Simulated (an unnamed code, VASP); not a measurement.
# One calculation of Zr2NbN3, two programs

```
Zr Nb N
1.0
     4.99560    0.00000    0.00000
     0.00000    4.99560    0.00000
     0.00000    0.00000    4.06648
Zr Nb N
2 1 3
Direct
  0.50000 0.00000 0.00000
  0.00000 0.50000 0.00000
  0.00000 0.00000 0.00000
  0.00000 0.00000 0.50000
  0.50000 0.50000 0.15988
  0.50000 0.50000 0.84012
```

Alike in both runs: functional PBE; k mesh 4 × 4 × 4; occupations gaussian, width 0.1 eV; no spin polarisation.

The unnamed code relaxed the structure, and its values are those at the end. VASP's run is a single point on that final structure, the one shown.

|  | VASP | unnamed code |
| --- | --- | --- |
| version | VASP 6.6.1 | unnamed code |
| potentials or method | VASP PAW PBE potentials, release 64 (Zr_sv, Nb_sv, N_h) | scalar-relativistic, plane waves, PAW |
| plane-wave cutoff (eV) | 1330 | 420 |
| valence electrons in the cell | 52 | 52 |

```tsv
	VASP	unnamed code	unnamed code less VASP
gap on the k mesh at the Fermi level (eV)	none	none	-
pressure (GPa)	0.0	0.0	+0.02
rms of the force components (eV/Å)	0.010	0.000	-0.0092
```

A gap of «none» marks a metal or a gap that the smearing closes.

The k mesh is coarse, so the values compare programs but aren't converged.

Cost of the runs:

|  | unnamed code | VASP |
| --- | --- | --- |
| wall time | 48 s | not given |
| run on | 1 thread | 1 core |
| processor | Intel Xeon Platinum 8175M (Skylake/Cascade Lake) | Intel Xeon Platinum 8375C (Ice Lake) |
| launch command | `dft run input.yaml --threads 1 --pin off --max-ram 2560MiB --backend cpu --events-out ev --progress --plain --runs-dir out` | `mpirun -np 1 vasp_std > vasp.out` |

Each run was timed once on a host shared with other jobs, which can slow it. The unnamed code's time covers its whole relaxation, of 9 steps. The unnamed code was a development build. These times show the scale of the cost.
